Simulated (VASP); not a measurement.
A run of VASP 6.6.1:

File INCAR:

```
PREC = Accurate ; ENCUT = 500
EDIFF = 1E-6 ; ISMEAR = 0
SIGMA = 0.01 ; LREAL = F
LASPH = T ; NELM = 120
ALGO = Normal ; ISIF = 2
LWAVE = F ; LCHARG = F
GGA = PE ; NBANDS = 20
GGA_COMPAT = F
```

Contents of KPOINTS:

```
regular mesh
0
Gamma
  6 6 2
```

File POSCAR:

```
SnSe2
1.0
    3.8251493292      0.0000000000      0.0000000000
   -1.9125746646      3.3126764923      0.0000000000
    0.0000000000      0.0000000000      6.2270790415
Sn Se
1 2
Direct
    0.0000000000      0.0000000000      0.0000000000
    0.3333333333      0.6666666667      0.2530782243
    0.6666666667      0.3333333333      0.7469217757
```

Potentials or basis: VASP PAW PBE potentials, release 64 (Sn_d, Se).

The run is started by

```bash
$ cat potpaw_PBE.64/Sn_d/POTCAR potpaw_PBE.64/Se/POTCAR > POTCAR
$ mpirun -np 1 vasp_std > vasp.out
```

Hardware: 1 thread of AMD EPYC (Zen 3), with other jobs on the host.

Task: Estimate the wall time of this run.

Result: Wall time 30 s on 1 thread of AMD EPYC (Zen 3), with other jobs on the host, peak memory 0.16 GiB. Counts: scf iterations 12, k points 14.
